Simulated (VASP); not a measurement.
Input of a VASP 6.6.1 run:

Contents of INCAR:

```
SYSTEM = ZnInGaO4
ALGO = Normal
EDIFF = 1E-6
ENCUT = 600
GGA = RP
GGA_COMPAT = .FALSE.
ISIF = 2
ISMEAR = 0
LASPH = .TRUE.
LCHARG = .TRUE.
LELF = .TRUE.
LREAL = .FALSE.
LVHAR = .TRUE.
LWAVE = .FALSE.
NBANDS = 40
NELM = 120
PREC = Accurate
SIGMA = 0.02
```

File KPOINTS:

```
k-points
0
G
  9 9 9
  0 0 0
```

Contents of POSCAR:

```
ZnInGaO4
1.0
    1.6936967679      0.9778562849      8.7924922610
   -1.6936967679      0.9778562849      8.7924922610
    0.0000000000     -1.9557125697      8.7924922610
Zn In Ga O
1 1 1 4
Direct
    0.2188155352      0.2188155352      0.2188155352
    0.0032093851      0.0032093851      0.0032093851
    0.7870074112      0.7870074112      0.7870074112
    0.2954462234      0.2954462234      0.2954462234
    0.7112175552      0.7112175552      0.7112175552
    0.1209565633      0.1209565633      0.1209565633
    0.8633483267      0.8633483267      0.8633483267
```

Potentials or basis: VASP PAW PBE potentials, release 64 (Zn, In_d, Ga_d, O).

Launch:

```sh
$ cat potpaw_PBE.64/Zn/POTCAR potpaw_PBE.64/In_d/POTCAR potpaw_PBE.64/Ga_d/POTCAR potpaw_PBE.64/O/POTCAR > POTCAR
$ mpirun -np 1 vasp_std > vasp.out
```

Question: What does it give for the band gap on the k mesh?

Answer: 1.09 eV.

Question: Estimate the largest force.

Answer: 0.009 eV/Å.

Question: Predict the pressure.

Answer: 0.4 GPa.

Forces on the atoms (eV/Å):
```
Zn   0.000  0.000  0.001
In   0.000  0.000 -0.001
Ga   0.000  0.000 -0.007
O    0.000  0.000  0.009
O    0.000  0.000  0.003
O    0.000  0.000 -0.002
O    0.000  0.000 -0.003
```

Caveat: the PAW data sets were made with another functional, which shifts forces and pressure a little; spin-orbit coupling is left out, which moves the levels of the heavy elements. A k mesh can miss the band edges.

Run time: the RPBE single point behind this (7 atoms in its input) took 79 min of wall time on one MPI rank of virtual AMD Turin. The host was shared with other jobs.
